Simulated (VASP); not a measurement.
Here is a VASP 6.6.1 calculation.

File POSCAR:

```
CuF
1.0
    2.7061421542      0.0000000000      0.0000000000
   -1.3530710771      2.3435878518      0.0000000000
    0.0000000000      0.0000000000      6.2712938871
Cu F
2 2
Direct
    0.0000000000      0.0000000000      0.0000000000
    0.0000000000      0.0000000000      0.5000000000
    0.3333333333      0.6666666667      0.2500000000
    0.6666666667      0.3333333333      0.7500000000
```

The input INCAR.step1:

```
SYSTEM = CuF
  PREC = Accurate
  ENCUT = 900
  ISMEAR = -1
  SIGMA = 0.02
  LREAL = .FALSE.
  LASPH = .TRUE.
  NELM = 120
  NBANDS = 34
  GGA = PE
  ALGO = Normal
  EDIFF = 1E-5
  LWAVE = .TRUE.
  LCHARG = .FALSE.
  GGA_COMPAT = .FALSE.
```

File INCAR.step2:

```
SYSTEM = CuF
  PREC = Accurate
  ENCUT = 900
  EDIFF = 1E-6
  ISMEAR = -1
  SIGMA = 0.02
  LREAL = .FALSE.
  LASPH = .TRUE.
  NELM = 120
  ALGO = Normal
  ISIF = 2
  LWAVE = .FALSE.
  LCHARG = .TRUE.
  METAGGA = R2SCAN
  LMIXTAU = .TRUE.
  LELF = .TRUE.
  LVHAR = .TRUE.
  NBANDS = 34
  ISTART = 1
  GGA_COMPAT = .FALSE.
```

The input KPOINTS:

```
Automatic mesh
0
G
  9 9 4
  0 0 0
```

Potentials or basis: VASP PAW PBE potentials, release 64 (Cu_sv_GW, F).

Launch:

```console
$ cat potpaw_PBE.64/Cu_sv_GW/POTCAR potpaw_PBE.64/F/POTCAR > POTCAR
$ cp INCAR.step1 INCAR
$ mpirun -np 1 vasp_std > vasp.out
$ cp INCAR.step2 INCAR
$ mpirun -np 1 vasp_std > vasp.out
```

**Question.** Predict the band gap on the k mesh.

**Answer.** Zero (bands 26 and 27 overlap by 0.41 eV).

**Question.** Estimate the pressure.

**Answer.** 7.6 GPa.

Stress tensor (GPa, compression positive):
```
 6.30  0.00  0.00
 0.00  6.30  0.00
 0.00  0.00 10.09
```

Caveat: the cell stands under pressure; semilocal functionals underestimate gaps, and a narrow one can read as zero; the PAW data sets were made with another functional, which shifts forces and pressure a little. With open d or f shells a metallic result of r2SCAN can be an artefact of self-interaction; +U or a hybrid may open a gap.

Run time: the r2SCAN single point behind this (4 atoms in its input) took 4.9 min of wall time on one MPI rank of AMD EPYC 9R45 (Zen 5). The host was shared with other jobs, which can slow a run.
